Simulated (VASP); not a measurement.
Write the native input for VASP 6.6.1 that does the following.

```yaml
Task: single point
Functional: PBE
Potentials_or_basis: VASP PAW PBE potentials, release 64 (Si)
Cutoff: 400 eV
k_mesh: 2 × 2 × 2
Occupations: gaussian, width 0.05 eV
Spin: no spin polarisation
Dipole_correction: no
Further_INCAR_settings: ALGO = Normal; EDIFF = 1e-06; NBANDS = 48
```

The structure of Si (a cell with a defect) lies in POSCAR:

```
Si
1.0
    0.0000000000      5.4300000000      5.4300000000
    5.4300000000      0.0000000000      5.4300000000
    5.4300000000      5.4300000000      0.0000000000
Si
17
Direct
   -0.0132627072      0.0394023020     -0.0130636280
    0.1256427256      0.1349116022      0.1258537753
    0.0117220994     -0.0062254144      0.4972550645
    0.1256534070      0.1349022099      0.6136031308
    0.0067778085      0.5067039595      0.0069811234
    0.1115224678      0.6650500921      0.1117204420
    0.0067790055      0.5067001842      0.4795478821
    0.1484766114      0.6162528545      0.6176233886
    0.4970449355     -0.0062088398      0.0119316759
    0.6134055249      0.1349121547      0.1258526703
    0.4970604052     -0.0062235727      0.4972539595
    0.6410356354      0.0764932781      0.6412474217
    0.4793545120      0.5067051565      0.0069745856
    0.6174208103      0.6162679558      0.1487012891
    0.5162111418      0.4509560773      0.5164347145
    0.6174590239      0.6162557090      0.6176227440
    0.7769925414      0.6686011971      0.7772395028
```

The input as run:

INCAR

```
SYSTEM = Si
PREC = Accurate ; ENCUT = 400
EDIFF = 1E-6 ; ISMEAR = 0
SIGMA = 0.05 ; LREAL = .FALSE.
LASPH = .TRUE. ; NELM = 120
ALGO = Normal ; ISIF = 2
LWAVE = .FALSE. ; LCHARG = .FALSE.
GGA = PE ; NBANDS = 48
GGA_COMPAT = .FALSE.
```

KPOINTS

```
Automatic mesh
0
G
  2 2 2
  0 0 0
```

Potentials or basis: VASP PAW PBE potentials, release 64 (Si).

The run is started by

```sh
$ cat potpaw_PBE.64/Si/POTCAR > POTCAR
$ mpirun -np 1 vasp_std > vasp.out
```

It gave:

```
Pressure               : 4.8 GPa
Largest force          : 0.590 eV/Å
Band gap on the k mesh : zero (bands 34 and 35 overlap by 0.09 eV)
```

Caveat: the k points lie up to 0.50 Å⁻¹ apart.

Run time: 97 s on 1 thread of Intel Xeon 8481C, with other jobs on the host, peak memory 0.34 GiB.
